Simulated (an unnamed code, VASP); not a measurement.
MoSe: VASP beside the unnamed code

```
CELL_PARAMETERS angstrom
3.53123 0.00000 0.00000
0.00000 3.53123 0.00000
0.00000 0.00000 3.53123
ATOMIC_POSITIONS crystal
Mo 0.00000 0.00000 0.00000
Se 0.50000 0.50000 0.50000
```

Alike in both runs: functional r2SCAN; k mesh 12 × 12 × 12; occupations gaussian, width 0.1 eV; collinear spin; Hubbard terms Mo d U = 4.38 eV.

The unnamed code relaxed the structure, and its values are those at the end. VASP's run is a single point on that final structure, the one shown.

|  | VASP | unnamed code |
| --- | --- | --- |
| version | VASP 6.6.1 | unnamed code |
| potentials or method | VASP PAW PBE potentials, release 64 (Mo_sv, Se) | scalar-relativistic, plane waves, PAW |
| plane-wave cutoff (eV) | 550 | 500 |
| valence electrons in the cell | 20 | 30 |

|  | VASP | unnamed code | unnamed code less VASP |
| --- | --- | --- | --- |
| gap on the k mesh at the Fermi level (eV) | none | none | - |
| pressure (GPa) | -2.4 | 0.0 | +2.48 |
| net moment per atom (μB) | 2.00 | 2.00 | 0.000 |
| size of the moment on the site where the two differ most (μB) | 0.28 | 0.44 | +0.162 |

VASP's potentials were made for PBE, not for r2SCAN. Site moments also hang on the region over which each program counts them. The programs project onto different local orbitals, so the same U acts differently, and such runs can settle in different states. A gap of «none» marks a metal or a gap that the smearing closes. VASP's potentials hold 20 valence electrons a cell and the unnamed code's 30, so a difference there can come from the potentials and not from the codes. The unnamed code's warnings: filled band counts differ across k points.

Time and hardware:

- unnamed code: 46 s of wall time on 1 thread of an AMD EPYC 7R43 (Zen 3), started by `dft run input.yaml --threads 1 --pin off --max-ram 2560MiB --backend cpu --events-out ev --progress --plain --runs-dir out`.

Each time is that of a single run on a shared host, so it is rough. The unnamed code's time covers its whole relaxation, of 3 steps. The unnamed code was a development build.
